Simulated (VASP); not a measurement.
# PdCl4 (P-3m1) in VASP: single point with PBE

Aim: the single point of PdCl4 with PBE.

Program: VASP 6.6.1. These are calculated values, not measurements. Logs are shortened: lines on timing, memory, paths and dates and some standing lists are left out, and cuts for length are marked.

**1. The cell of the first run**

The structure is trigonal, space group P-3m1 (No. 164). Conventional cell: a = 3.705 Å, b = 3.705 Å, c = 8.868 Å, α = 90.00°, β = 90.00°, γ = 120.00°. Pd (site symmetry -3m) has 6 Cl at 2.51 Å within 3.3 Å. Cl (site symmetry 3m) has 3 Pd at 2.51 Å and 6 Cl at 2.98 to 3.38 Å within 3.4 Å. Cl (site symmetry 3m) has 13 Cl at 2.98 to 4.17 Å and 3 Pd at 4.01 Å within 4.2 Å.

The cell was generated, and may not be a known phase.

**2. Single point, PBE**

INCAR

```
PREC = Accurate
ENCUT = 500
EDIFF = 1E-6
ISMEAR = 0
SIGMA = 0.15
LREAL = F
LASPH = T
NELM = 120
ALGO = Normal
ISIF = 2
LWAVE = F
LCHARG = F
GGA = PE
NBANDS = 27
GGA_COMPAT = F
```

KPOINTS

```
Automatic mesh
0
Gamma
  4 4 1
```

POSCAR

```
PdCl4
1.0
    3.7045646270     -0.0000000031      0.0000000000
   -1.8522823108      3.2082470785      0.0000000000
    0.0000000000      0.0000000000      8.8675111387
Pd Cl
1 4
Direct
    0.0000000000      0.0000000000      0.0000000000
    0.3333333333      0.6666666667      0.8524863515
    0.3333333333      0.6666666667      0.3818807986
    0.6666666667      0.3333333333      0.1475136485
    0.6666666667      0.3333333333      0.6181192014
```

Potentials or basis: VASP PAW PBE potentials, release 64 (Pd, Cl).

On the command line:

```
cat potpaw_PBE.64/Pd/POTCAR potpaw_PBE.64/Cl/POTCAR > POTCAR
mpirun -np 1 vasp_std > vasp.out
```

OUTCAR:

```text
PREC = Accurate
   ENCUT = 500
   EDIFF = 1E-6
   ISMEAR = 0
   LREAL = F
   LASPH = T
   NELM = 120
   ISIF = 2
   GGA = PE

 ion  position               nearest neighbor table
   1  0.000  0.000  0.000-   2 2.51   4 2.51   2 2.51   4 2.51   4 2.51   2 2.51
   2  0.333  0.667  0.852-   1 2.51   1 2.51   1 2.51
   3  0.333  0.667  0.382-
   4  0.667  0.333  0.148-   1 2.51   1 2.51   1 2.51
   5  0.667  0.333  0.618-

  LATTYP: Found a hexagonal cell.
 ALAT       =     3.7045646270
 C/A-ratio  =     2.3936716002

  Lattice vectors:

 A1 = (   3.7045646270,  -0.0000000031,   0.0000000000)
 A2 = (  -1.8522823108,   3.2082470785,   0.0000000000)
 A3 = (   0.0000000000,   0.0000000000,   8.8675111387)

Analysis of symmetry for initial positions (statically):
=====================================================================
 Subroutine PRICEL returns:
 Original cell was already a primitive cell.

 Routine SETGRP: Setting up the symmetry group for a
 hexagonal supercell.

 Subroutine GETGRP returns: Found 12 space group operations
 (whereof 12 operations were pure point group operations)
 out of a pool of 24 trial point group operations.

The static configuration has the point symmetry D_3d.

Analysis of symmetry for dynamics (positions and initial velocities):
=====================================================================
 Subroutine PRICEL returns:
 Original cell was already a primitive cell.

 Routine SETGRP: Setting up the symmetry group for a
 hexagonal supercell.

 Subroutine GETGRP returns: Found 12 space group operations
 (whereof 12 operations were pure point group operations)
 out of a pool of 24 trial point group operations.

The dynamic configuration has the point symmetry D_3d.

 Subroutine INISYM returns: Found 12 space group operations
 (whereof 12 operations are pure point group operations),
 and found     1 'primitive' translations

----------------------------------------------------------------------------------------

                                     Primitive cell

  volume of cell :     105.3918

  direct lattice vectors                    reciprocal lattice vectors
     3.704564627 -0.000000003  0.000000000     0.269937253  0.155848346  0.000000000
    -1.852282311  3.208247078  0.000000000     0.000000000  0.311696692  0.000000000
     0.000000000  0.000000000  8.867511139     0.000000000  0.000000000  0.112771214

  length of vectors
     3.704564627  3.704564627  8.867511139     0.311696692  0.311696692  0.112771214

  position of ions in fractional coordinates (direct lattice)
     0.000000000  0.000000000  0.000000000
     0.333333333  0.666666667  0.852486351
     0.333333333  0.666666667  0.381880799
     0.666666667  0.333333333  0.147513649
     0.666666667  0.333333333  0.618119201

  ion indices of the primitive-cell ions
   primitive index   ion index
                 1           1
                 2           2
                 3           3
                 4           4
                 5           5

----------------------------------------------------------------------------------------

 KPOINTS: Automatic mesh

Automatic generation of k-mesh.
 Grid dimensions read from file:
 generate k-points for:    4    4    1

 Generating k-lattice:

  Cartesian coordinates                     Fractional coordinates (reciprocal lattice)
     0.067484313  0.038962086  0.000000000     0.250000000 -0.000000000  0.000000000
     0.000000000  0.077924173  0.000000000     0.000000000  0.250000000  0.000000000
     0.000000000  0.000000000  0.112771214     0.000000000  0.000000000  1.000000000

  Length of vectors
     0.077924173  0.077924173  0.112771214

  Shift w.r.t. Gamma in fractional coordinates (k-lattice)
     0.000000000  0.000000000  0.000000000

 Subroutine IBZKPT returns following result:
 ===========================================

 Found      4 irreducible k-points:

 Following reciprocal coordinates:
            Coordinates               Weight
  0.000000  0.000000  0.000000      1.000000
  0.250000  0.000000  0.000000      6.000000
  0.500000  0.000000  0.000000      3.000000
  0.250000  0.250000  0.000000      6.000000
   k-points           NKPTS =      4   k-points in BZ     NKDIM =      4   number of bands    NBANDS=     27
   number of dos      NEDOS =    301   number of ions     NIONS =      5
   total plane-waves  NPLWV =  54880
   dimension x,y,z NGX =    28 NGY =   28 NGZ =   70
   dimension x,y,z NGXF=    56 NGYF=   56 NGZF=  140
   ions per type =               1   4
   NGX,Y,Z   is equivalent  to a cutoff of  12.57, 12.57, 13.12 a.u.
   NGXF,Y,Z  is equivalent  to a cutoff of  25.13, 25.13, 26.25 a.u.
 SYSTEM =  unknown system
   PREC   = accura    normal or accurate (medium, high low for compatibility)
   ISTART =      0    job   : 0-new  1-cont  2-samecut
   ICHARG =      2    charge: 1-file 2-atom 10-const
   ISPIN  =      1    spin polarized calculation?
   LNONCOLLINEAR =      F non collinear calculations
   LSORBIT =      F    spin-orbit coupling
   LASPH  =      T    aspherical Exc in radial PAW
   ENCUT  =  500.0 eV  36.75 Ry    6.06 a.u.   6.75  6.75 16.17*2*pi/ulx,y,z
   NELM   =    120;   NELMIN=  2; NELMDL= -5     # of ELM steps
   EDIFF  = 0.1E-05   stopping-criterion for ELM
   LREAL  =      F    real-space projection
   EDIFFG = 0.1E-04   stopping-criterion for IOM
   NSW    =      0    number of steps for IOM
   IBRION =     -1    ionic relax: 0-MD 1-quasi-New 2-CG
   NFREE  =      0    steps in history (QN), initial steepest desc. (CG)
   ISIF   =      2    stress and relaxation
   ISYM   =      2    0-nonsym 1-usesym 2-fastsym
   POTIM  = 0.5000    time-step for ionic-motion
   TEBEG  =    0.0;   TEEND  =   0.0 temperature during run
   PSTRESS=    0.0 pullay stress
   NELECT =      38.0000    total number of electrons
   NUPDOWN=      -1.0000    fix difference up-down
   EMIN   =  10.00;   EMAX   =-10.00  energy-range for DOS
   EFERMI =   0.00;   METHOD = LEGACY
   ISMEAR =     0;   SIGMA  =   0.15  broadening in eV -4-tet -1-fermi 0-gaus
   EFERMI_NEDOS =   21; number of points for ismear=-14 and -15
   IALGO  =     38    algorithm
   IMIX   =      4    mixing-type and parameters
     AMIX     =   0.40;   BMIX     =  1.00
     AMIX_MAG =   1.60;   BMIX_MAG =  1.00
  volume/ion in A,a.u.               =      21.08       142.24
  Fermi-wavevector in a.u.,A,eV,Ry     =   1.165200  2.201909 18.472506  1.357691
  Thomas-Fermi vector in A             =   2.301729
   LORBIT       =      0    0 simple, 1 ext, 2 COOP (PROOUT), +10 PAW based schemes
   GGA     = PE    functional components
   LHFCALC =     F    Hartree Fock is set to
   AEXX    =    0.0000 exact exchange contribution
   IVDW    =     0    specifies the selected vdW correction
   LEPSILON=     F    determine dielectric tensor
   LRPA    =     F    only Hartree local field effects (RPA)
 non-spin polarized calculation
 Gauss-broadening in eV      SIGMA  =   0.15
  energy-cutoff  :      500.00
  volume of cell :      105.39
 maximum number of plane-waves:      2690
 NGX is ok and might be reduce to    28

 number of electron      37.9999996 magnetization

 Free energy of the ion-electron system (eV)
  ---------------------------------------------------
  ext. energy  EPLUGINS =         0.00000000
  ---------------------------------------------------
  free energy    TOTEN  =       -11.88969986 eV

  energy without entropy =      -11.86585770  energy(sigma->0) =      -11.87777878

 E-fermi :   3.0709     XC(G=0):  -9.6502

 val. band max:        2.8024202918   @ k =   0.0000   0.0000   0.0000
 cond. band min:       3.1481426459   @ k =   0.0000   0.0000   0.0000
 fundamental gap:      0.3457223540
 Fermi energy:         3.0709194804

 k-point     1 :       0.0000    0.0000    0.0000
  band No.  band energies     occupation
      1     -13.4606      2.00000
      2     -12.7260      2.00000
      3     -11.0932      2.00000
      4      -9.9575      2.00000
      5      -2.6731      2.00000
      6      -2.3433      2.00000
[... 19 lines left out ...]
     26      12.0453      0.00000
     27      12.3046      0.00000

 k-point     2 :       0.2500    0.0000    0.0000
  band No.  band energies     occupation
      1     -13.1502      2.00000
      2     -12.6718      2.00000
      3     -10.8662      2.00000
      4     -10.0291      2.00000
      5      -2.5310      2.00000
      6      -2.3795      2.00000
[... 19 lines left out ...]
     26      12.4987      0.00000
     27      12.6784      0.00000

 k-point     3 :       0.5000    0.0000    0.0000
  band No.  band energies     occupation
      1     -12.7139      2.00000
      2     -12.7018      2.00000
      3     -10.5465      2.00000
      4     -10.1988      2.00000
      5      -3.1370      2.00000
      6      -2.3047      2.00000
[... 19 lines left out ...]
     26      12.4949      0.00000
     27      13.1384      0.00000

 k-point     4 :       0.2500    0.2500    0.0000
  band No.  band energies     occupation
      1     -12.7822      2.00000
      2     -12.6363      2.00000
      3     -10.5555      2.00000
      4     -10.1846      2.00000
      5      -2.7567      2.00000
      6      -2.4214      2.00000
[... 19 lines left out ...]
     26      12.1762      0.00000
     27      13.2807      0.00000

------------------------ aborting loop because EDIFF is reached ----------------------------------------

  FORCE on cell =-STRESS in cart. coord.  units (eV):
  Direction    XX          YY          ZZ          XY          YZ          ZX
  --------------------------------------------------------------------------------------
  -------------------------------------------------------------------------------------
  Total       -0.1426538     -0.1426538     -0.2048045     -0.0000000      0.0000000      0.0000000
  in kB       -2.1686394     -2.1686394     -3.1134602     -0.0000000      0.0000000      0.0000000
  external PRESSURE =      -2.4835797 kB  Pullay stress =       0.0000000 kB

 VOLUME and BASIS-vectors are now :
 -----------------------------------------------------------------------------
  energy-cutoff  :      500.00
  volume of cell :      105.39
      direct lattice vectors                 reciprocal lattice vectors
     3.704564627 -0.000000003  0.000000000     0.269937253  0.155848346  0.000000000
    -1.852282311  3.208247078  0.000000000     0.000000000  0.311696692  0.000000000
     0.000000000  0.000000000  8.867511139     0.000000000  0.000000000  0.112771214

 POSITION                                       TOTAL-FORCE (eV/Angst)
 -----------------------------------------------------------------------------------
      0.00000      0.00000      0.00000        -0.000000     -0.000000      0.000000
      0.00000      2.13883      7.55943        -0.000000      0.000000      0.030519
      0.00000      2.13883      3.38633         0.000000      0.000000     -0.017738
      1.85228      1.06942      1.30808        -0.000000     -0.000000     -0.030519
      1.85228      1.06942      5.48118        -0.000000     -0.000000      0.017738
 -----------------------------------------------------------------------------------
    total drift:                                0.000000     -0.000000     -0.000000

  FREE ENERGIE OF THE ION-ELECTRON SYSTEM (eV)
  ---------------------------------------------------
  free  energy   TOTEN  =       -11.8896998607 eV

  energy  without entropy=      -11.8658577014  energy(sigma->0) =      -11.87777878
```

It used 35 s of CPU time on 1 thread of Intel(R) Xeon(R) Processor (Emerald Rapids) (shared host).

What came out:

- Free energy: -11.8897 eV
- Pressure: -0.2 GPa
- Largest force: 0.031 eV/Å
- Band gap on the k mesh: 0.04 eV (least direct gap 0.06 eV)

Forces in eV/Å, atoms in the order of the input:
```
Pd   0.000  0.000  0.000
Cl   0.000  0.000  0.031
Cl   0.000  0.000 -0.018
Cl   0.000  0.000 -0.031
Cl   0.000  0.000  0.018
```

Stress tensor (GPa, compression positive):
```
-0.22  0.00  0.00
 0.00 -0.22  0.00
 0.00  0.00 -0.31
```

Caveat: the k points lie up to 0.71 Å⁻¹ apart; the smearing spreads over this small gap. A k mesh can miss the band edges.

The gap in the log of VASP goes by the Fermi energy; the results here count the filled bands.